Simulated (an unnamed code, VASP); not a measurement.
**Tl2AgPtC6N6: VASP beside the unnamed code**

The input INCAR:

```
SYSTEM = Tl2AgPtC6N6
  PREC = Accurate
  ENCUT = 700
  EDIFF = 1E-6
  ISMEAR = 0
  SIGMA = 0.1
  LREAL = Auto
  LASPH = .True.
  NELM = 120
  ALGO = Normal
  ISIF = 2
  LWAVE = .False.
  LCHARG = .True.
  GGA = PE
  LELF = .True.
  LVHAR = .True.
  NBANDS = 72
  GGA_COMPAT = .False.
```

Contents of KPOINTS:

```
Automatic mesh
0
Gamma
  4 4 4
  0 0 0
```

POSCAR

```
Tl2AgPtC6N6
1.0
    0.0000000000      5.1995000000      5.1995000000
    5.1995000000      0.0000000000      5.1995000000
    5.1995000000      5.1995000000      0.0000000000
Tl Ag Pt C N
2 1 1 6 6
Direct
    0.2500000000      0.2500000000      0.2500000000
    0.7500000000      0.7500000000      0.7500000000
    0.0000000000      0.0000000000      0.0000000000
    0.5000000000      0.5000000000      0.5000000000
    0.8055582300      0.1944417700      0.1944417700
    0.1944417700      0.8055582300      0.1944417700
    0.1944417700      0.1944417700      0.8055582300
    0.1944417700      0.8055582300      0.8055582300
    0.8055582300      0.1944417700      0.8055582300
    0.8055582300      0.8055582300      0.1944417700
    0.6930474100      0.3069525900      0.3069525900
    0.3069525900      0.6930474100      0.3069525900
    0.3069525900      0.3069525900      0.6930474100
    0.3069525900      0.6930474100      0.6930474100
    0.6930474100      0.3069525900      0.6930474100
    0.6930474100      0.6930474100      0.3069525900
```

Input for the unnamed code:

```yaml
crystal:
  lattice:
    - [0.0, 5.1995, 5.1995]
    - [5.1995, 0.0, 5.1995]
    - [5.1995, 5.1995, 0.0]
  atoms:
    - { symbol: Tl, position: [0.25, 0.25, 0.25] }
    - { symbol: Tl, position: [0.75, 0.75, 0.75] }
    - { symbol: Ag, position: [0.0, 0.0, 0.0] }
    - { symbol: Pt, position: [0.5, 0.5, 0.5] }
    - { symbol: C, position: [0.80555823, 0.19444177, 0.19444177] }
    - { symbol: C, position: [0.19444177, 0.80555823, 0.19444177] }
    - { symbol: C, position: [0.19444177, 0.19444177, 0.80555823] }
    - { symbol: C, position: [0.19444177, 0.80555823, 0.80555823] }
    - { symbol: C, position: [0.80555823, 0.19444177, 0.80555823] }
    - { symbol: C, position: [0.80555823, 0.80555823, 0.19444177] }
    - { symbol: "N", position: [0.69304741, 0.30695259, 0.30695259] }
    - { symbol: "N", position: [0.30695259, 0.69304741, 0.30695259] }
    - { symbol: "N", position: [0.30695259, 0.30695259, 0.69304741] }
    - { symbol: "N", position: [0.30695259, 0.69304741, 0.69304741] }
    - { symbol: "N", position: [0.69304741, 0.30695259, 0.69304741] }
    - { symbol: "N", position: [0.69304741, 0.69304741, 0.30695259] }
basis:
  ecutwfc: 420
kpoints:
  mp_grid: { grid: [4, 4, 4] }
hamiltonian:
  xc: pbe
scf:
  occupations: { method: gaussian, width: 0.1 }
  lower_state_search: "off"
output:
  forces: true
  stress: true
  eigenvalues: true
```

Alike in both runs: task single point; functional PBE; k mesh 4 × 4 × 4; occupations gaussian, width 0.1 eV; no spin polarisation.

|  | VASP | unnamed code |
| --- | --- | --- |
| version | VASP 6.6.1 | unnamed code |
| potentials or method | VASP PAW PBE potentials, release 64 (Tl_d, Ag_sv_GW, Pt_sv_GW, C, N) | scalar-relativistic, plane waves, PAW |
| plane-wave cutoff (eV) | 700 | 420 |
| valence electrons in the cell | 117 | 117 |

VASP gave:

```
gap on the k mesh at the Fermi level (eV) : none
pressure (GPa)                            : 15.5
rms of the force components (eV/Å)        : 0.877
```

Estimate the unnamed code's values.

gap on the k mesh at the Fermi level (eV): none; pressure (GPa): 15.4; rms of the force components (eV/Å): 1.021.

Atom by atom the forces differ by 0.178 eV/Å (rms over components). A gap of «none» marks a metal or a gap that the smearing closes. The functional is the same, so the differences come from potentials, cutoffs and numerics.

Spin-orbit coupling is off throughout. Noted on VASP's run: the standard files for N, O and F lose accuracy on very short bonds.

Time and hardware:

- unnamed code: 6.6 s of wall time on 1 thread of an AMD EPYC 9R14 (Zen 4), started by `dft run input.yaml --threads 1 --pin off --max-ram 2560MiB --backend cpu --events-out ev --progress --plain --runs-dir out`.

Each time is that of a single run on a shared host, so it is rough. A time includes anything else that the run computed. The unnamed code was a development build.
